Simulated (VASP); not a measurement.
Write the native input for VASP 6.6.1 that does the following.

* Task: single point
* Functional: PBE
* Potentials or basis: VASP PAW PBE potentials, release 64 (Sr_sv, Cl)
* Cutoff: 520 eV
* k mesh: 2 × 2 × 1, shifted
* Occupations: gaussian, width 0.1 eV
* Spin: no spin polarisation
* Dipole correction: no
* Further INCAR settings: LREAL = Auto; ALGO = Normal; EDIFF = 1e-07; NBANDS = 87; ISYM = 0

The structure of SrCl2 lies in POSCAR:

```
SrCl2
1.0
    6.9710000000      3.4855000000     -3.4855000000
    3.4855000000      6.9710000000      3.4855000000
    6.9710000000     -3.4855000000      3.4855000000
Sr Cl
6 12
Direct
    0.5000000000      0.0000000000      0.5000000000
    0.8333333333      0.3333333333      0.5000000000
    0.0000000000      0.0000000000      0.0000000000
    0.3333333333      0.3333333333      0.0000000000
    0.6666666667      0.6666666667      0.0000000000
    0.1666666667      0.6666666667      0.5000000000
    0.4583333333      0.3333333333      0.6250000000
    0.7916666667      0.6666666667      0.6250000000
    0.9583333333      0.3333333333      0.1250000000
    0.2916666667      0.6666666667      0.1250000000
    0.6250000000      0.0000000000      0.1250000000
    0.1250000000      1.0000000000      0.6250000000
    0.3750000000      1.0000000000      0.8750000000
    0.7083333333      0.3333333333      0.8750000000
    0.8750000000      0.0000000000      0.3750000000
    0.2083333333      0.3333333333      0.3750000000
    0.5416666667      0.6666666667      0.3750000000
    0.0416666667      0.6666666667      0.8750000000
```

The input as run:

INCAR

```
PREC = Accurate
ENCUT = 520
EDIFF = 1E-7
ISMEAR = 0
SIGMA = 0.1
LREAL = Auto
LASPH = T
NELM = 100
ALGO = Normal
ISIF = 2
LWAVE = F
LCHARG = T
GGA = PE
LELF = T
LVHAR = T
NBANDS = 87
ISYM = 0
```

KPOINTS

```
Automatic mesh
0
Gamma
  2 2 1
  0.5 0.5 0
```

Potentials or basis: VASP PAW PBE potentials, release 64 (Sr_sv, Cl).

Launch:

```bash
$ cat potpaw_PBE.64/Sr_sv/POTCAR potpaw_PBE.64/Cl/POTCAR > POTCAR
$ mpirun -np 1 vasp_std > vasp.out
```

It gave:

```json
{"Pressure": "1.2 GPa", "Band gap on the k mesh": "5.88 eV"}
```

Caveat: the k points lie up to 0.78 Å⁻¹ apart; a shifted mesh leaves out Γ, where band edges can lie.

Wall time 2.4 min on 1 thread of AMD EPYC 9R45 96-Core Processor (Zen 5), on a shared host, peak memory 0.56 GiB.
